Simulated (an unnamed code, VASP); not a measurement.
SrHfN3: VASP beside the unnamed code

Contents of POSCAR:

```
SrHfN3
1.0
    4.1235080000      0.0000000000      0.0000000000
    0.0000000000      4.1235080000      0.0000000000
    0.0000000000      0.0000000000      4.1235080000
N Sr Hf
3 1 1
Direct
    0.5000000000      0.0000000000      0.0000000000
    0.0000000000      0.5000000000      0.0000000000
    0.0000000000      0.0000000000      0.5000000000
    0.5000000000      0.5000000000      0.5000000000
    0.0000000000      0.0000000000      0.0000000000
```

INCAR.step1

```
SYSTEM = SrHfN3
PREC = Accurate
ENCUT = 660
ISMEAR = 1
SIGMA = 0.0201
LREAL = .FALSE.
LASPH = .TRUE.
NELM = 120
NBANDS = 26
GGA = PE
ALGO = Normal
EDIFF = 1E-5
LWAVE = .TRUE.
LCHARG = .FALSE.
GGA_COMPAT = .FALSE.
```

The input INCAR.step2:

```
SYSTEM = SrHfN3
PREC = Accurate
ENCUT = 660
EDIFF = 1E-6
ISMEAR = 1
SIGMA = 0.0201
LREAL = .FALSE.
LASPH = .TRUE.
NELM = 120
ALGO = Normal
ISIF = 2
LWAVE = .FALSE.
LCHARG = .TRUE.
METAGGA = R2SCAN
LMIXTAU = .TRUE.
LELF = .TRUE.
LVHAR = .TRUE.
NBANDS = 26
ISTART = 1
GGA_COMPAT = .FALSE.
```

The input KPOINTS:

```
regular mesh
0
G
  6 6 6
  0 0 0
```

Input for the unnamed code:

```yaml
crystal:
  lattice:
    - [4.123508, 0.0, 0.0]
    - [0.0, 4.123508, 0.0]
    - [0.0, 0.0, 4.123508]
  atoms:
    - { symbol: "N", position: [0.5, 0.0, 0.0] }
    - { symbol: "N", position: [0.0, 0.5, 0.0] }
    - { symbol: "N", position: [0.0, 0.0, 0.5] }
    - { symbol: Sr, position: [0.5, 0.5, 0.5] }
    - { symbol: Hf, position: [0.0, 0.0, 0.0] }
  symmetry: { tolerance: 0.0003 }
kpoints:
  mp_grid: { grid: [6, 6, 6], shift: [0, 0, 0] }
  band_path:
    path:
      - [0.0, 0.0, 0.0]
      - [0.0, 0.5, 0.0]
      - [0.5, 0.5, 0.0]
      - [0.0, 0.0, 0.0]
      - [0.5, 0.5, 0.5]
      - [0.0, 0.5, 0.0]
      - [0.5, 0.5, 0.5]
      - [0.5, 0.5, 0.0]
    npoints: 8
magnetization:
  spin_polarized: false
scf:
  occupations: { method: cold, width: 0.0201 }
  lower_state_search: "off"
  max_iter: 200
hamiltonian:
  pseudopotentials: { kind: paw }
  xc: r2scan
basis:
  ecutwfc: 500
  fft_grid_basis: typed
output:
  forces: true
  stress: true
  eigenvalues: true
  bader: true
  populations: true
  elf: true
  write_potential: true
  volumetric_format: npy
  dos:
    e_range: [-12, 8]
    de: 0.05
    projected: { site_lists: { Hf: [Hf], "N": ["N"], Sr: [Sr] } }
checkpoint:
  read: saved_state
```

Alike in both runs: task single point; functional r2SCAN; k mesh 6 × 6 × 6; no spin polarisation.

|  | VASP | unnamed code |
| --- | --- | --- |
| version | VASP 6.6.1 | unnamed code |
| potentials or method | VASP PAW PBE potentials, release 64 (N, Sr_sv, Hf_pv) | PAW plane waves |
| plane-wave cutoff (eV) | 660 | 500 |
| occupations | methfessel-paxton of order 1, width 0.0201 eV | cold, width 0.0201 eV |
| valence electrons in the cell | 35 | 51 |

|  | VASP | unnamed code | unnamed code less VASP |
| --- | --- | --- | --- |
| pressure (GPa) | 9.6 | 9.0 | -0.53 |

VASP's potentials were made for PBE, not for r2SCAN. VASP's potentials hold 35 valence electrons a cell and the unnamed code's 51, so a difference there can come from the potentials and not from the codes.

Spin-orbit coupling is off throughout.
